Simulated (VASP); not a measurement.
## NiO: single point with PBE

The system is NiO.

```
CELL_PARAMETERS angstrom
2.48781 0.00000 0.00000
0.00000 2.48781 0.00000
0.00000 0.00000 2.48781
ATOMIC_POSITIONS crystal
Ni 0.00000 0.00000 0.00000
O 0.50000 0.50000 0.50000
```

```yaml
Program: VASP 6.6.1
Task: single point
Functional: PBE
Potentials_or_basis: VASP PAW PBE potentials, release 64 (Ni, O)
Cutoff: 800 eV
k_mesh: 11 × 11 × 11
Occupations: fermi-dirac, width 0.05 eV
Spin: collinear spin, ferromagnetic start
Starting_moments: "[1.0, 0.0] μB"
Dipole_correction: no
Second_try: crashed
Further_INCAR_settings: ALGO = All; EDIFF = 1e-06; NBANDS = 19
```

| Item | Value |
| --- | --- |
| Pressure | 30.5 GPa |
| Band gap on the k mesh | zero (filled and empty bands overlap) |
| Net moment | 0.00 μB per cell |
| Valence electrons inside the program's atomic spheres | Ni 9.22; O 4.93 |

Levels at points of the mesh, in eV from the Fermi level:
Spin up:
| k point | band 5 | band 6 | band 7 | band 8 | band 9 | band 10 | band 11 | band 12 |
| --- | --- | --- | --- | --- | --- | --- | --- | --- |
| (0.00, 0.00, 0.00) | -3.07 | -3.07 | -0.88 | -0.88 | -0.88 | 2.02 | 16.83 | 16.83 |
Spin down:
```tsv
k point	band 6	band 7	band 8	band 9	band 10	band 11
(0.00, 0.00, 0.00)	-3.07	-0.88	-0.88	-0.88	2.02	16.86
```

Run time: 99 s on 4 MPI ranks on Intel(R) Xeon(R) Platinum 8259CL CPU @ 2.50GHz (Skylake/Cascade Lake) (shared host), peak memory 0.22 GiB a rank.

Caveat: the cell stands under pressure; the moments typed at the start vanished in this run; semilocal functionals often make such compounds metallic where correlation or magnetic order opens a gap, which also shifts bond lengths. With open d or f shells a metallic result of PBE can be an artefact of self-interaction; +U or a hybrid may open a gap.
